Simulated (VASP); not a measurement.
LaHfO: single point with PBE

The system is LaHfO.

```xyz
3
Lattice="3.5615 0.0000 0.0000 -1.7808 3.0844 0.0000 0.0000 0.0000 6.4036" Properties=species:S:1:pos:R:3 pbc="T T T"
La    0.0000    0.0000    0.0000
Hf    0.0000    2.0563    3.2018
O     1.7808    1.0281    3.2018
```

The cell was generated, and may not be a known phase.

```json
{
 "Program": "VASP 6.6.1",
 "Task": "single point",
 "Functional": "PBE",
 "Potentials or basis": "VASP PAW PBE potentials, release 64 (La, Hf_pv, O)",
 "Cutoff": "600 eV",
 "k mesh": "5 × 5 × 5",
 "Occupations": "gaussian, width 0.2 eV",
 "Spin": "no spin polarisation"
}
```

| Property | Result |
| --- | --- |
| Pressure | -0.6 GPa |
| Band gap on the k mesh | zero (an odd number of electrons rules out a gap without spin polarisation) |

Stress tensor (GPa, compression positive):
```
-0.90  0.00  0.00
 0.00 -0.90  0.00
 0.00  0.00 -0.03
```

Levels at points of the mesh, in eV from the Fermi level:
| k point | band 11 | band 12 | band 13 | band 14 | band 15 | band 16 |
| --- | --- | --- | --- | --- | --- | --- |
| (0.00, 0.00, 0.00) | -5.58 | -3.50 | -1.10 | 1.29 | 1.54 | 1.68 |

It took 43 s on 1 thread of Intel Xeon 8481C, on a shared host, peak memory 0.22 GiB.

Caveat: the k points lie up to 0.41 Å⁻¹ apart, too coarse for converged energies and pressures of a metal; spin-orbit coupling is left out, which moves the levels of the heavy elements.
